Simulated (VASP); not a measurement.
# NbC (Fm-3m) in VASP: notebook, part 2 of 2

VASP 6.6.1. Earlier steps stand in the parts before.

### Step 4. Single point, PBE0+D3(BJ)

This run uses another cell than the first one, of 11.16 Å³/atom.

POSCAR

```
NbC
1.0
    0.0000000000      2.2345500000      2.2345500000
    2.2345500000      0.0000000000      2.2345500000
    2.2345500000      2.2345500000      0.0000000000
Nb C
1 1
Direct
    0.0000000000      0.0000000000      0.0000000000
    0.5000000000      0.5000000000      0.5000000000
```

INCAR.step1

```
SYSTEM = NbC
ALGO = Normal
EDIFF = 1E-5
ENCUT = 520
GGA = PE
GGA_COMPAT = .False.
ISIF = 2
ISMEAR = 1
LASPH = .True.
LCHARG = .False.
LREAL = .False.
LWAVE = .True.
NBANDS = 16
NELM = 120
PREC = Accurate
SIGMA = 0.15
```

INCAR.step2

```
SYSTEM = NbC
AEXX = 0.25
ALGO = Normal
EDIFF = 1E-6
ENCUT = 520
GGA = PE
GGA_COMPAT = .False.
ISIF = 2
ISMEAR = 1
ISTART = 1
IVDW = 12
LASPH = .True.
LCHARG = .False.
LHFCALC = .True.
LREAL = .False.
LWAVE = .False.
NBANDS = 16
NELM = 120
PREC = Accurate
PRECFOCK = Normal
SIGMA = 0.15
```

KPOINTS

```
k-points
0
Gamma
  7 7 7
  0 0 0
```

Potentials or basis: VASP PAW PBE potentials, release 64 (Nb_sv, C).

Launch:

```sh
$ cat potpaw_PBE.64/Nb_sv/POTCAR potpaw_PBE.64/C/POTCAR > POTCAR
$ cp INCAR.step1 INCAR
$ mpirun -np 1 vasp_std > vasp.out
$ cp INCAR.step2 INCAR
$ mpirun -np 1 vasp_std > vasp.out
```

OUTCAR:

```text
SYSTEM = NbC
   AEXX = 0.25
   EDIFF = 1E-6
   ENCUT = 520
   GGA = PE
   ISIF = 2
   ISMEAR = 1
   ISTART = 1
   IVDW = 12
   LASPH = .True.
   LHFCALC = .True.
   LREAL = .False.
   NELM = 120
   PREC = Accurate
   PRECFOCK = Normal
 IVDW          = 12

 ion  position               nearest neighbor table
   1  0.000  0.000  0.000-   2 2.23   2 2.23   2 2.23   2 2.23   2 2.23   2 2.23
   2  0.500  0.500  0.500-   1 2.23   1 2.23   1 2.23   1 2.23   1 2.23   1 2.23

  LATTYP: Found a face centered cubic cell.
 ALAT       =     4.4691000000

  Lattice vectors:

 A1 = (   0.0000000000,   2.2345500000,   2.2345500000)
 A2 = (   2.2345500000,   0.0000000000,   2.2345500000)
 A3 = (   2.2345500000,   2.2345500000,   0.0000000000)

Analysis of symmetry for initial positions (statically):
=====================================================================
 Subroutine PRICEL returns:
 Original cell was already a primitive cell.

 Routine SETGRP: Setting up the symmetry group for a
 face centered cubic supercell.

 Subroutine GETGRP returns: Found 48 space group operations
 (whereof 48 operations were pure point group operations)
 out of a pool of 48 trial point group operations.

The static configuration has the point symmetry O_h .

Analysis of symmetry for dynamics (positions and initial velocities):
=====================================================================
 Subroutine PRICEL returns:
 Original cell was already a primitive cell.

 Routine SETGRP: Setting up the symmetry group for a
 face centered cubic supercell.

 Subroutine GETGRP returns: Found 48 space group operations
 (whereof 48 operations were pure point group operations)
 out of a pool of 48 trial point group operations.

The dynamic configuration has the point symmetry O_h .

 Subroutine INISYM returns: Found 48 space group operations
 (whereof 48 operations are pure point group operations),
 and found     1 'primitive' translations

----------------------------------------------------------------------------------------

                                     Primitive cell

  volume of cell :      22.3152

  direct lattice vectors                    reciprocal lattice vectors
     0.000000000  2.234550000  2.234550000    -0.223758699  0.223758699  0.223758699
     2.234550000  0.000000000  2.234550000     0.223758699 -0.223758699  0.223758699
     2.234550000  2.234550000  0.000000000     0.223758699  0.223758699 -0.223758699

  length of vectors
     3.160130916  3.160130916  3.160130916     0.387561435  0.387561435  0.387561435

  position of ions in fractional coordinates (direct lattice)
     0.000000000  0.000000000  0.000000000
     0.500000000  0.500000000  0.500000000

  ion indices of the primitive-cell ions
   primitive index   ion index
                 1           1
                 2           2

----------------------------------------------------------------------------------------

 KPOINTS: k-points

Automatic generation of k-mesh.
 Grid dimensions read from file:
 generate k-points for:    7    7    7

 Generating k-lattice:

  Cartesian coordinates                     Fractional coordinates (reciprocal lattice)
[... 22 lines left out ...]
  0.285714  0.142857  0.000000     24.000000
[... 12 lines left out ...]
 -0.428571  0.428571  0.142857     24.000000
 -0.285714  0.428571  0.142857     24.000000
   k-points           NKPTS =     20   k-points in BZ     NKDIM =    343   number of bands    NBANDS=     16
   number of dos      NEDOS =    301   number of ions     NIONS =      2
   total plane-waves  NPLWV =  13824
   dimension x,y,z NGX =    24 NGY =   24 NGZ =   24
   dimension x,y,z NGXF=    48 NGYF=   48 NGZF=   48
   ions per type =               1   1
   NGX,Y,Z   is equivalent  to a cutoff of  12.63, 12.63, 12.63 a.u.
   NGXF,Y,Z  is equivalent  to a cutoff of  25.25, 25.25, 25.25 a.u.
 SYSTEM =  NbC
   PREC   = accura    normal or accurate (medium, high low for compatibility)
   ISTART =      1    job   : 0-new  1-cont  2-samecut
   ICHARG =      0    charge: 1-file 2-atom 10-const
   ISPIN  =      1    spin polarized calculation?
   LNONCOLLINEAR =      F non collinear calculations
   LSORBIT =      F    spin-orbit coupling
   LASPH  =      T    aspherical Exc in radial PAW
   ENCUT  =  520.0 eV  38.22 Ry    6.18 a.u.   5.88  5.88  5.88*2*pi/ulx,y,z
   NELM   =    120;   NELMIN=  2; NELMDL=  0     # of ELM steps
   EDIFF  = 0.1E-05   stopping-criterion for ELM
   LREAL  =      F    real-space projection
   EDIFFG = 0.1E-04   stopping-criterion for IOM
   NSW    =      0    number of steps for IOM
   IBRION =     -1    ionic relax: 0-MD 1-quasi-New 2-CG
   NFREE  =      0    steps in history (QN), initial steepest desc. (CG)
   ISIF   =      2    stress and relaxation
   ISYM   =      3    0-nonsym 1-usesym 2-fastsym
   POTIM  = 0.5000    time-step for ionic-motion
   TEBEG  =    0.0;   TEEND  =   0.0 temperature during run
   PSTRESS=    0.0 pullay stress
   NELECT =      17.0000    total number of electrons
   NUPDOWN=      -1.0000    fix difference up-down
   EMIN   =  10.00;   EMAX   =-10.00  energy-range for DOS
   EFERMI =   0.00;   METHOD = LEGACY
   ISMEAR =     1;   SIGMA  =   0.15  broadening in eV -4-tet -1-fermi 0-gaus
   EFERMI_NEDOS =   21; number of points for ismear=-14 and -15
   IALGO  =     38    algorithm
   IMIX   =      1    mixing-type and parameters
     AMIX     =   0.40;   BMIX     =  1.00
     AMIX_MAG =   1.60;   BMIX_MAG =  1.00
  volume/ion in A,a.u.               =      11.16        75.30
  Fermi-wavevector in a.u.,A,eV,Ry     =   1.495172  2.825465 30.416346  2.235538
  Thomas-Fermi vector in A             =   2.607351
   LORBIT       =      0    0 simple, 1 ext, 2 COOP (PROOUT), +10 PAW based schemes
   GGA     = PE    functional components
   LHFCALC =     T    Hartree Fock is set to
   PRECFOCK=normal    Normal, Fast or Accurate (Low or Medium for compatibility)
   ENCUT4O =  -1.0   cutoff for four orbital integrals eV
   NKREDX  =     1    reduce k-point grid by
   NKREDY  =     1    reduce k-point grid by
   NKREDZ  =     1    reduce k-point grid by
   AEXX    =    0.2500 exact exchange contribution
   HFSCREEN=    0.0000 screening length (either q_TF or 0.3 A-1)
   HFSCREENC=   0.0000 screening length for correlation (either q_TF or 0.3 A-1)
   ENCUTFOCK=  -1.0 apply spherical cutoff to Coloumb kernel
   IVDW    =    12    specifies the selected vdW correction
   LEPSILON=     F    determine dielectric tensor
   LRPA    =     F    only Hartree local field effects (RPA)
 non-spin polarized calculation
 Methfessel and Paxton  Order N= 1 SIGMA  =   0.15
  energy-cutoff  :      520.00
  volume of cell :       22.32
 maximum number of plane-waves:       612
  NGX = 18; NGY = 18; NGZ = 18

 number of electron      16.9999999 magnetization

 Free energy of the ion-electron system (eV)
  ---------------------------------------------------
  ext. energy  EPLUGINS =         0.00000000
  ---------------------------------------------------
  free energy    TOTEN  =       -25.41988015 eV

  energy without entropy =      -25.41706426  energy(sigma->0) =      -25.41894152

 E-fermi :  12.8530     XC(G=0): -10.2851

 val. band max:       12.8343711499   @ k =  -0.4286   0.2857   0.0000
 cond. band min:      13.2912299098   @ k =   0.4286   0.1429   0.0000
 fundamental gap:      0.4568587599
 Fermi energy:        12.8530188037

 k-point     1 :       0.0000    0.0000    0.0000
  band No.  band energies     occupation
      1     -47.6823      2.00000
      2     -21.9113      2.00000
      3     -21.9113      2.00000
      4     -21.9113      2.00000
      5      -3.2023      2.00000
      6      10.8294      2.00000
[... 357 lines left out ...]
      3     -22.5042      2.00000
      4     -22.1979      2.00000
      5      -0.6975      2.00000
      6       6.1468      2.00000
[... 8 lines left out ...]
     15      26.6885      0.00000
     16      27.7374      0.00000

------------------------ aborting loop because EDIFF is reached ----------------------------------------

 Edisp (eV)   -1.07243

 E8    (eV) :    -0.5753

  FORCE on cell =-STRESS in cart. coord.  units (eV):
  Direction    XX          YY          ZZ          XY          YZ          ZX
  --------------------------------------------------------------------------------------
  -------------------------------------------------------------------------------------
  Total      -1.73601    -1.73601    -1.73601     0.00000     0.00000     0.00000
  in kB    -124.64168  -124.64168  -124.64168     0.00000     0.00000     0.00000
  external pressure =     -124.64 kB  Pullay stress =        0.00 kB

 VOLUME and BASIS-vectors are now :
 -----------------------------------------------------------------------------
  energy-cutoff  :      520.00
  volume of cell :       22.32
      direct lattice vectors                 reciprocal lattice vectors
     0.000000000  2.234550000  2.234550000    -0.223758699  0.223758699  0.223758699
     2.234550000  0.000000000  2.234550000     0.223758699 -0.223758699  0.223758699
     2.234550000  2.234550000  0.000000000     0.223758699  0.223758699 -0.223758699

 POSITION                                       TOTAL-FORCE (eV/Angst)
 -----------------------------------------------------------------------------------
      0.00000      0.00000      0.00000        -0.000000      0.000000      0.000000
      2.23455      2.23455      2.23455         0.000000      0.000000      0.000000
 -----------------------------------------------------------------------------------
    total drift:                               -0.000000      0.000000      0.000000

  FREE ENERGIE OF THE ION-ELECTRON SYSTEM (eV)
  ---------------------------------------------------
  free  energy   TOTEN  =       -26.4923081333 eV

  energy  without entropy=      -26.4894922432  energy(sigma->0) =      -26.49136950
```

It took 19 min on 1 thread of Intel Xeon 6975P-C (Granite Rapids), shared host; peak memory 0.17 GiB.

Results:

```yaml
Free_energy: -26.4923 eV
Pressure: -12.5 GPa
Band_gap_on_the_k_mesh: zero (an odd number of electrons rules out a gap without spin polarisation)
Dispersion_energy_per_atom: -0.536 eV
```

Caveat: the cell stands under tension; the PAW data sets were made with another functional, which shifts forces and pressure a little.

### Step 5. Single point, PBE

This run uses another cell than the first one, of 11.16 Å³/atom.

INCAR

```
PREC     = Accurate       # precision mode
ENCUT    = 600            # plane-wave cutoff, eV
EDIFF    = 1E-6           # SCF threshold, eV
ISMEAR   = 0              # smearing method
SIGMA    = 0.020999999999999998 # smearing width, eV
LREAL    = False          # projectors in reciprocal space
LASPH    = True           # aspherical terms in the spheres
NELM     = 120            # most SCF steps
ALGO     = Normal         # electronic algorithm
ISIF     = 2              # what is computed and relaxed
LWAVE    = False          # write WAVECAR
LCHARG   = False          # write CHGCAR
GGA      = PE             # functional
NBANDS   = 16             # bands
GGA_COMPAT= False
```

KPOINTS

```
Automatic mesh
0
Gamma
  10 10 10
```

POSCAR is that of step 4.

Launch:

```sh
$ cat potpaw_PBE.64/Nb_sv/POTCAR potpaw_PBE.64/C/POTCAR > POTCAR
$ mpirun -np 1 vasp_std > vasp.out
```

It took 20 s on 1 thread of Intel Xeon Platinum 8259CL at 2.50GHz (Skylake/Cascade Lake), shared host; peak memory 0.16 GiB.

It converged, with:

| Item | Value |
| --- | --- |
| Free energy | -20.5549 eV |
| Pressure | 2.5 GPa |
| Band gap on the k mesh | zero (an odd number of electrons rules out a gap without spin polarisation) |

Levels at points of the mesh, in eV from the Fermi level:
```csv
k point,band 5,band 6,band 7,band 8,band 9,band 10,band 11,band 12,band 13,band 14
"(0.00, 0.00, 0.00)",-13.29,-1.15,-1.15,-1.15,-0.06,-0.06,-0.06,0.51,0.51,7.78
"(0.50, 0.00, 0.00)",-9.62,-7.40,-4.96,-4.96,2.29,2.29,3.72,5.94,9.08,9.08
"(0.50, 0.50, 0.00)",-11.94,-4.02,-3.69,-1.15,-1.15,2.14,3.39,3.39,6.63,10.15
```

### Step 6. Summary

| level | cell | k mesh | cutoff (eV) | smearing | grid for exact exchange (PRECFOCK) | share of exact exchange | gap on the mesh (eV) | pressure (GPa) |
| --- | --- | --- | --- | --- | --- | --- | --- | --- |
| PBE | a = 3.202 Å, angles 60.0°, 2 atoms | 10 × 10 × 10 | 600 | fermi-dirac 0.05 eV | - | - | none | -8.7 |
| PBE | a = 3.222 Å, angles 60.0°, 2 atoms | 10 × 10 × 10 | 600 | fermi-dirac 0.05 eV | - | - | none | -13.5 |
| PBE0+D3(BJ) | a = 3.160 Å, angles 60.0°, 2 atoms | 7 × 7 × 7 | 520 | methfessel-paxton 0.15 eV | Normal | 0.25 | none | -12.5 |
| PBE | a = 3.160 Å, angles 60.0°, 2 atoms | 10 × 10 × 10 | 600 | gaussian 0.021 eV | - | - | none | 2.5 |

Alike in all rows: task single point; potentials or basis VASP PAW PBE potentials, release 64 (Nb_sv, C); no spin polarisation.

Caveats: the cell stands under tension (at least some runs); the PAW data sets were made with another functional, which shifts forces and pressure a little (at least some runs).

Absolute energies hang on the potentials; compare differences alone.
